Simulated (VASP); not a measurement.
# Sc (Im-3m) in VASP: notebook, part 2 of 2

VASP 6.6.1. The steps go on from the part before.

**5. Electric field gradients, PBE (volume scaled by 1.02)**

Contents of INCAR:

```
ALGO = Normal
EDIFF = 1E-8
ENCUT = 400
GGA = PE
GGA_COMPAT = False
ISIF = 2
ISMEAR = -1
LASPH = True
LCHARG = False
LEFG = True
LREAL = False
LWAVE = False
NBANDS = 12
NELM = 120
PREC = Accurate
SIGMA = 0.05
```

Contents of KPOINTS:

```
k-points
0
Gamma
  13 13 13
```

Contents of POSCAR:

```
Sc
1.0
   -1.8509024239      1.8509024239      1.8509024239
    1.8509024239     -1.8509024239      1.8509024239
    1.8509024239      1.8509024239     -1.8509024239
Sc
1
Direct
    0.0000000000      0.0000000000      0.0000000000
```

Potentials or basis: VASP PAW PBE potentials, release 64 (Sc_sv).

Launch:

```sh
$ cat potpaw_PBE.64/Sc_sv/POTCAR > POTCAR
$ mpirun -np 1 vasp_std > vasp.out
```

OUTCAR:

```text
EDIFF = 1E-8
   ENCUT = 400
   GGA = PE
   ISIF = 2
   ISMEAR = -1
   LASPH = True
   LREAL = False
   NELM = 120
   PREC = Accurate

 ion  position               nearest neighbor table
   1  0.000  0.000  0.000-

  LATTYP: Found a body centered cubic cell.
 ALAT       =     3.7018048478

  Lattice vectors:

 A1 = (  -1.8509024239,   1.8509024239,   1.8509024239)
 A2 = (   1.8509024239,  -1.8509024239,   1.8509024239)
 A3 = (   1.8509024239,   1.8509024239,  -1.8509024239)

Analysis of symmetry for initial positions (statically):
=====================================================================
 Subroutine PRICEL returns:
 Original cell was already a primitive cell.

 Routine SETGRP: Setting up the symmetry group for a
 body centered cubic supercell.

 Subroutine GETGRP returns: Found 48 space group operations
 (whereof 48 operations were pure point group operations)
 out of a pool of 48 trial point group operations.

The static configuration has the point symmetry O_h .

Analysis of symmetry for dynamics (positions and initial velocities):
=====================================================================
 Subroutine PRICEL returns:
 Original cell was already a primitive cell.

 Routine SETGRP: Setting up the symmetry group for a
 body centered cubic supercell.

 Subroutine GETGRP returns: Found 48 space group operations
 (whereof 48 operations were pure point group operations)
 out of a pool of 48 trial point group operations.

The dynamic configuration has the point symmetry O_h .

 Subroutine INISYM returns: Found 48 space group operations
 (whereof 48 operations are pure point group operations),
[... 152 lines left out ...]
      2     -24.4673      2.00000
      3     -24.4673      2.00000
      4     -24.4673      2.00000
      5      -1.5552      2.00000
      6       5.0347      0.00000
      7       5.0347      0.00000
      8       5.0347      0.00000
      9       6.3906      0.00000
     10       6.3906      0.00000
     11      17.5456      0.00000
     12      17.5456      0.00000
[... 331 lines left out ...]
 k-point    24 :       0.2308    0.0769    0.0769
  band No.  band energies     occupation
      1     -46.0014      2.00000
      2     -24.7197      2.00000
      3     -24.5440      2.00000
      4     -24.4856      2.00000
      5       0.8366      2.00000
      6       4.0117      0.00086
      7       4.0895      0.00018
      8       6.3118      0.00000
      9       6.5397      0.00000
     10       6.9594      0.00000
     11      13.0007      0.00000
     12      14.6524      0.00000

 [... further k-points ...]
[... 5 lines left out ...]
  --------------------------------------------------------------------------------------
  -------------------------------------------------------------------------------------
  Total       -0.1671241     -0.1671241     -0.1671241     -0.0000000      0.0000000     -0.0000000
  in kB      -10.5569648    -10.5569648    -10.5569648     -0.0000000      0.0000000     -0.0000000
  external PRESSURE =     -10.5569648 kB  Pullay stress =       0.0000000 kB

 VOLUME and BASIS-vectors are now :
 -----------------------------------------------------------------------------
  energy-cutoff  :      400.00
  volume of cell :       25.36
      direct lattice vectors                 reciprocal lattice vectors
    -1.850902424  1.850902424  1.850902424     0.000000000  0.270138498  0.270138498
     1.850902424 -1.850902424  1.850902424     0.270138498  0.000000000  0.270138498
     1.850902424  1.850902424 -1.850902424     0.270138498  0.270138498  0.000000000

 POSITION                                       TOTAL-FORCE (eV/Angst)
 -----------------------------------------------------------------------------------
      0.00000      0.00000      0.00000        -0.000000      0.000000      0.000000
 -----------------------------------------------------------------------------------
    total drift:                                0.000000      0.000000     -0.000000

  FREE ENERGIE OF THE ION-ELECTRON SYSTEM (eV)
  ---------------------------------------------------
  free  energy   TOTEN  =        -6.1535805601 eV

  energy  without entropy=       -6.1319017765  energy(sigma->0) =       -6.14274117

 Electric field gradients (V/A^2)
---------------------------------------------------------------------
 ion       V_xx      V_yy      V_zz      V_xy      V_xz      V_yz
---------------------------------------------------------------------
   1      -0.000     0.000    -0.000    -0.001    -0.001    -0.001
---------------------------------------------------------------------

 Electric field gradients after diagonalization (V/A^2)
 (convention: |V_zz| > |V_xx| > |V_yy|)
----------------------------------------------------------------------
 ion       V_xx      V_yy      V_zz     asymmetry (V_yy - V_xx)/ V_zz
----------------------------------------------------------------------
   1       0.001     0.001    -0.002       0.000
----------------------------------------------------------------------

           NMR quadrupolar parameters

 Cq : quadrupolar parameter    Cq=e*Q*V_zz/h
 eta: asymmetry parameters     (V_yy - V_xx)/ V_zz
 Q  : nuclear electric quadrupole moment in mb (millibarn)
----------------------------------------------------------------------
 ion       Cq(MHz)       eta       Q (mb)
----------------------------------------------------------------------
   1      -0.000       0.000       1.000
----------------------------------------------------------------------
```

OSZICAR:

```text
N       E                     dE             d eps       ncg     rms          rms(c)
DAV:   1     0.632120921715E+02    0.63212E+02   -0.44966E+03  2016   0.742E+02
DAV:   2    -0.575858495131E+01   -0.68971E+02   -0.67647E+02  2024   0.262E+02
DAV:   3    -0.692718245006E+01   -0.11686E+01   -0.11480E+01  2712   0.428E+01
DAV:   4    -0.694563513503E+01   -0.18453E-01   -0.18441E-01  2404   0.429E+00
DAV:   5    -0.694592980419E+01   -0.29467E-03   -0.29466E-03  2684   0.541E-01    0.523E+00
DAV:   6    -0.624216788311E+01    0.70376E+00   -0.98359E-01  3032   0.144E+01    0.154E+00
DAV:   7    -0.615981239435E+01    0.82355E-01   -0.18165E-01  3108   0.576E+00    0.650E-01
DAV:   8    -0.615495301154E+01    0.48594E-02   -0.21916E-02  2424   0.220E+00    0.231E-01
DAV:   9    -0.615358941851E+01    0.13636E-02   -0.44839E-03  2904   0.955E-01    0.301E-02
DAV:  10    -0.615358337918E+01    0.60393E-05   -0.10415E-04  3088   0.128E-01    0.109E-02
DAV:  11    -0.615358021186E+01    0.31673E-05   -0.74748E-06  3068   0.396E-02    0.104E-03
DAV:  12    -0.615358053652E+01   -0.32467E-06   -0.66063E-08  2832   0.242E-03    0.388E-04
DAV:  13    -0.615358056388E+01   -0.27357E-07   -0.99917E-09  2064   0.136E-03    0.320E-05
DAV:  14    -0.615358056006E+01    0.38197E-08   -0.19145E-10  1116   0.128E-04
   1 F= -.61535806E+01 E0= -.61427412E+01  d E =-.216788E-01
```

Wall time 13 s (1 thread of Intel Xeon 6975P-C (Granite Rapids), shared host); peak memory 0.14 GiB.

What came out:

* Free energy: -6.1536 eV
* Pressure: -1.1 GPa

Caveat: without QUAD_EFG the Cq values of the log hold for a quadrupole moment of 1 mb, not for the nuclei.

**6. Electric field gradients, PBE (volume scaled by 1.04)**

Contents of INCAR:

```
  PREC = Accurate
  ENCUT = 400
  EDIFF = 1E-8
  ISMEAR = -1
  SIGMA = 0.05
  LREAL = F
  LASPH = T
  NELM = 120
  ALGO = Normal
  ISIF = 2
  LWAVE = F
  LCHARG = F
  GGA = PE
  LEFG = T
  NBANDS = 12
  GGA_COMPAT = F
```

Contents of KPOINTS:

```
regular mesh
0
Gamma
  13 13 13
```

Contents of POSCAR:

```
Sc
1.0
   -1.8629216076      1.8629216076      1.8629216076
    1.8629216076     -1.8629216076      1.8629216076
    1.8629216076      1.8629216076     -1.8629216076
Sc
1
Direct
    0.0000000000      0.0000000000      0.0000000000
```

Potentials or basis: VASP PAW PBE potentials, release 64 (Sc_sv).

Launch:

```sh
$ cat potpaw_PBE.64/Sc_sv/POTCAR > POTCAR
$ mpirun -np 1 vasp_std > vasp.out
```

OUTCAR:

```text
PREC = Accurate
   ENCUT = 400
   EDIFF = 1E-8
   ISMEAR = -1
   LREAL = F
   LASPH = T
   NELM = 120
   ISIF = 2
   GGA = PE

 ion  position               nearest neighbor table
   1  0.000  0.000  0.000-

  LATTYP: Found a body centered cubic cell.
 ALAT       =     3.7258432152

  Lattice vectors:

 A1 = (  -1.8629216076,   1.8629216076,   1.8629216076)
 A2 = (   1.8629216076,  -1.8629216076,   1.8629216076)
[... 566 lines left out ...]
    total drift:                                0.000000      0.000000      0.000000

  FREE ENERGIE OF THE ION-ELECTRON SYSTEM (eV)
  ---------------------------------------------------
  free  energy   TOTEN  =        -6.1492066232 eV

  energy  without entropy=       -6.1270536011  energy(sigma->0) =       -6.13813011

 Electric field gradients (V/A^2)
---------------------------------------------------------------------
 ion       V_xx      V_yy      V_zz      V_xy      V_xz      V_yz
---------------------------------------------------------------------
   1      -0.000    -0.000     0.000    -0.001    -0.001    -0.001
---------------------------------------------------------------------

 Electric field gradients after diagonalization (V/A^2)
 (convention: |V_zz| > |V_xx| > |V_yy|)
----------------------------------------------------------------------
 ion       V_xx      V_yy      V_zz     asymmetry (V_yy - V_xx)/ V_zz
----------------------------------------------------------------------
   1       0.001     0.001    -0.002       0.000
----------------------------------------------------------------------

           NMR quadrupolar parameters

 Cq : quadrupolar parameter    Cq=e*Q*V_zz/h
 eta: asymmetry parameters     (V_yy - V_xx)/ V_zz
 Q  : nuclear electric quadrupole moment in mb (millibarn)
----------------------------------------------------------------------
 ion       Cq(MHz)       eta       Q (mb)
----------------------------------------------------------------------
   1      -0.000       0.000       1.000
----------------------------------------------------------------------
```

Wall time 12 s (1 thread of Intel Xeon 6975P-C (Granite Rapids), shared host); peak memory 0.14 GiB.

What came out:

- Free energy: -6.1492 eV
- Pressure: -2.0 GPa

Levels at points of the mesh, in eV from the Fermi level:
```
           k point  band 2  band 3  band 4  band 5  band 6  band 7  band 8  band 9
(0.00, 0.00, 0.00)  -28.15  -28.15  -28.15   -5.14    1.38    1.38    1.38    2.71
```

Caveat: without QUAD_EFG the Cq values of the log hold for a quadrupole moment of 1 mb, not for the nuclei.

**7. The runs side by side**

| cell | gap on the mesh (eV) | pressure (GPa) |
| --- | --- | --- |
| a = 3.185 Å, angles 109.5°, 1 atom | none | 0.0 |
| a = 3.163 Å, angles 109.5°, 1 atom | none | 1.1 |
| a = 3.206 Å, angles 109.5°, 1 atom | none | -1.1 |
| a = 3.227 Å, angles 109.5°, 1 atom | none | -2.0 |

Alike in all rows: task electric field gradients; level PBE; potentials or basis VASP PAW PBE potentials, release 64 (Sc_sv); no spin polarisation; k mesh 13 × 13 × 13; cutoff (eV) 400; smearing fermi-dirac 0.05 eV.

Total energies depend on the potentials used, so only differences within one code and one set of settings carry meaning.
